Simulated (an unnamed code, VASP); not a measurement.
## TaSi2: VASP beside the unnamed code

POSCAR

```
TaSi2
1.0
    4.7800000000      0.0000000000      0.0000000000
   -2.3900000000      4.1396014301      0.0000000000
    0.0000000000      0.0000000000      6.5640000000
Ta Si
3 6
Direct
    0.0000000000      0.5000000000      0.1666666667
    0.5000000000      0.5000000000      0.8333333333
    0.5000000000      0.0000000000      0.5000000000
    0.3333000000      0.1666500000      0.1666666667
    0.1666500000      0.8333500000      0.8333333333
    0.8333500000      0.6667000000      0.5000000000
    0.6667000000      0.8333500000      0.1666666667
    0.8333500000      0.1666500000      0.8333333333
    0.1666500000      0.3333000000      0.5000000000
```

File INCAR.step1:

```
PREC = Accurate
ENCUT = 600
ISMEAR = -1
SIGMA = 0.05
LREAL = F
LASPH = T
NELM = 80
GGA = PE
ALGO = Normal
EDIFF = 1E-4
LWAVE = T
LCHARG = F
```

Contents of INCAR.step2:

```
PREC = Accurate
ENCUT = 600
EDIFF = 1E-6
ISMEAR = -1
SIGMA = 0.05
LREAL = F
LASPH = T
NELM = 80
ALGO = Normal
ISIF = 3
LWAVE = F
LCHARG = F
METAGGA = R2SCAN
LMIXTAU = T
IBRION = 2
NSW = 60
EDIFFG = -0.01
ISTART = 1
```

File KPOINTS:

```
Automatic mesh
0
Gamma
  7 7 4
```

input.yaml

```yaml
crystal:
  lattice:
    - [4.78, 0.0, 0.0]
    - [-2.39, 4.1396014301, 0.0]
    - [0.0, 0.0, 6.564]
  atoms:
    - { symbol: Ta, position: [0.0, 0.5, 0.1666666667] }
    - { symbol: Ta, position: [0.5, 0.5, 0.8333333333] }
    - { symbol: Ta, position: [0.5, 0.0, 0.5] }
    - { symbol: Si, position: [0.3333, 0.16665, 0.1666666667] }
    - { symbol: Si, position: [0.16665, 0.83335, 0.8333333333] }
    - { symbol: Si, position: [0.83335, 0.6667, 0.5] }
    - { symbol: Si, position: [0.6667, 0.83335, 0.1666666667] }
    - { symbol: Si, position: [0.83335, 0.16665, 0.8333333333] }
    - { symbol: Si, position: [0.16665, 0.3333, 0.5] }
hamiltonian:
  xc: r2scan
  pseudopotentials: { kind: paw }
kpoints:
  mp_grid: { grid: [7, 7, 4] }
scf:
  occupations: { method: fermi_dirac, width: 0.05 }
output:
  forces: true
  stress: true
  eigenvalues: true
relax:
  f_tol: 0.01
  max_steps: 40
  cell: { stress_tol: 0.05 }
```

Alike in both runs: task relaxation of cell and atoms; functional r2SCAN; k mesh 7 × 7 × 4; occupations fermi-dirac, width 0.05 eV; no spin polarisation.

|  | VASP | unnamed code |
| --- | --- | --- |
| version | VASP 6.6.1 | unnamed code |
| potentials or method | VASP PAW PBE potentials, release 64 (Ta_pv, Si) | unnamed-code PAW |
| plane-wave cutoff (eV) | 600 | 500 |
| valence electrons in the cell | 57 | 63 |

The unnamed code gave:

- gap on the k mesh at the Fermi level, each at its own relaxed structure (eV): none
- relaxed volume (Å³/atom): 14.40
- relaxed length of the cell vector where the two differ most in proportion (Å): 4.773

**Question.** What did VASP give for the same quantities?

**Answer.** gap on the k mesh at the Fermi level, each at its own relaxed structure (eV): none; relaxed volume (Å³/atom): 14.42; relaxed length of the cell vector where the two differ most in proportion (Å): 4.776.

VASP's potentials were made for PBE, not for r2SCAN. A gap of «none» marks a metal or a gap that the smearing closes. VASP's potentials hold 57 valence electrons a cell and the unnamed code's 63, so a difference there can come from the potentials and not from the codes.

Spin-orbit coupling is off throughout. Noted on the unnamed code's run: the plane-wave basis is chosen anew once the cell has moved, so the energies of steps on either side of that aren't comparable.

Run times:

- unnamed code: 88 s of wall time on 4 threads of an AMD EPYC (Zen 3), started by `dft run input.yaml --threads 4 --pin off --max-ram 11264MiB --backend cpu --events-out ev --progress --plain --runs-dir out`.

Each run was timed once on a host shared with other jobs, which can slow it. The unnamed code's time covers its whole relaxation, of 6 steps. The unnamed code was a development build. These times show the scale of the cost.
